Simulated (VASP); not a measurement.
Here is a VASP 6.6.1 calculation.

INCAR

```
PREC     = Accurate       # precision mode
ENCUT    = 600            # plane-wave cutoff, eV
EDIFF    = 1E-6           # SCF threshold, eV
ISMEAR   = 0              # smearing method
SIGMA    = 0.015          # smearing width, eV
LREAL    = False          # projectors in reciprocal space
LASPH    = True           # aspherical terms in the spheres
NELM     = 200            # most SCF steps
ALGO     = Normal         # electronic algorithm
ISIF     = 2              # what is computed and relaxed
LWAVE    = False          # write WAVECAR
LCHARG   = False          # write CHGCAR
ISPIN    = 2              # spin polarisation
MAGMOM   = 2 2 2 2        # initial moments
LORBIT   = 11             # projections on sites
LMAXMIX  = 4              # l up to which the mixer works
GGA      = PE             # functional
NBANDS   = 30             # bands
GGA_COMPAT= False
```

Contents of KPOINTS:

```
Automatic mesh
0
Gamma
  12 12 4
```

Contents of POSCAR:

```
Co
1.0
    2.4705617809      0.0000000000      0.0000000000
   -1.2352808905      2.1395692639      0.0000000000
    0.0000000000      0.0000000000      8.0882338000
Co
4
Direct
    0.6666666667      0.3333333333      0.7500000000
    0.0000000000      0.0000000000      0.5000000000
    0.3333333333      0.6666666667      0.2500000000
    0.0000000000      0.0000000000      0.0000000000
```

Potentials or basis: VASP PAW PBE potentials, release 64 (Co).

Launch:

```bash
$ cat potpaw_PBE.64/Co/POTCAR > POTCAR
$ mpirun -np 1 vasp_std > vasp.out
```

**Question.** Estimate the pressure.

**Answer.** 3.7 GPa.

**Question.** What does it give for the site moments?

**Answer.** Co +1.67, +1.65 (each value once) μB.

**Question.** Predict the net moment.

**Answer.** 6.58 μB per cell.

Stress tensor (GPa, compression positive):
```
5.13 0.00 0.00
0.00 5.13 0.00
0.00 0.00 0.77
```

Caveat: the cell stands under pressure.

Timing: the PBE single point behind this (4 atoms in its input) took 5.3 min of wall time on one MPI rank of virtual AMD Turin. The host was shared with other jobs, which can slow a run.
